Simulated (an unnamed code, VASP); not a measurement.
# Two plane-wave programs on CdTe

The input INCAR:

```
PREC = Accurate ; ENCUT = 520
EDIFF = 1E-6 ; ISMEAR = 0
SIGMA = 0.02 ; LREAL = False
LASPH = True ; NELM = 60
ALGO = Normal ; ISIF = 2
LWAVE = False ; LCHARG = True
GGA = PE ; LELF = True
LVHAR = True ; NBANDS = 16
```

File KPOINTS:

```
regular mesh
0
Gamma
  8 8 8
```

The input POSCAR:

```
CdTe
1.0
   -0.0227234500      3.3855056000      3.2667283000
    3.2697410000      0.0194864000      3.2245184500
    3.3319500500      3.4055048000     -0.0427226500
Cd Te
1 1
Direct
    0.0087815913     -0.0067659906     -0.0116271451
    0.7412184087      0.7567659906      0.7616271451
```

Input for the unnamed code:

```yaml
crystal:
  lattice:
    - [-0.02272345, 3.3855056, 3.2667283]
    - [3.269741, 0.0194864, 3.22451845]
    - [3.33195005, 3.4055048, -0.04272265]
  atoms:
    - { symbol: Cd, position: [0.0087815913, -0.0067659906, -0.0116271451] }
    - { symbol: Te, position: [0.7412184087, 0.7567659906, 0.7616271451] }
basis:
  ecutwfc: 420
kpoints:
  mp_grid: { grid: [8, 8, 8] }
hamiltonian:
  xc: pbe
scf:
  occupations: { method: gaussian, width: 0.02 }
output:
  forces: true
  stress: true
  eigenvalues: true
```

Change from the starting cell: all atoms moved at random, cell strained at random.

Alike in both runs: task single point; functional PBE; k mesh 8 × 8 × 8; occupations gaussian, width 0.02 eV; no spin polarisation.

|  | VASP | unnamed code |
| --- | --- | --- |
| version | VASP 6.6.1 | unnamed code |
| potentials or method | VASP PAW PBE potentials, release 64 (Cd, Te), cutoff 520 eV | scalar-relativistic, plane waves, PAW |
| valence electrons in the cell | 18 | 36 |

|  | VASP | unnamed code | unnamed code less VASP |
| --- | --- | --- | --- |
| gap on the k mesh at the Fermi level (eV) | 0.48 | 0.49 | +0.004 |
| least direct gap on the mesh (eV) | 0.48 | 0.49 | +0.004 |
| pressure (GPa) | 0.0 | -0.1 | -0.11 |
| traceless stress, the component that is largest in VASP (GPa) | 1.12 | 1.09 | -0.029 |
| rms of the force components (eV/Å) | 0.259 | 0.255 | -0.0042 |

Atom by atom the forces differ by 0.004 eV/Å (rms over components). The functional is the same, so the differences come from potentials, cutoffs and numerics. VASP's potentials hold 18 valence electrons a cell and the unnamed code's 36, so a difference there can come from the potentials and not from the codes.

Neither program's run includes spin-orbit coupling.

How long it took:

|  | unnamed code | VASP |
| --- | --- | --- |
| wall time | 67 s | not given |
| run on | 1 thread | 1 core |
| processor | not recorded | Intel Xeon 8259CL |
| launch command | `dft run input.yaml --threads 1 --pin off --max-ram 1331MiB --backend cpu --events-out ev --progress --plain --runs-dir out` | `mpirun -np 1 vasp_std > vasp.out` |

Each time is that of a single run on a host shared with other jobs, which can slow it. A time includes anything else that the run computed. The unnamed code was a development build. These times show the scale of the cost.
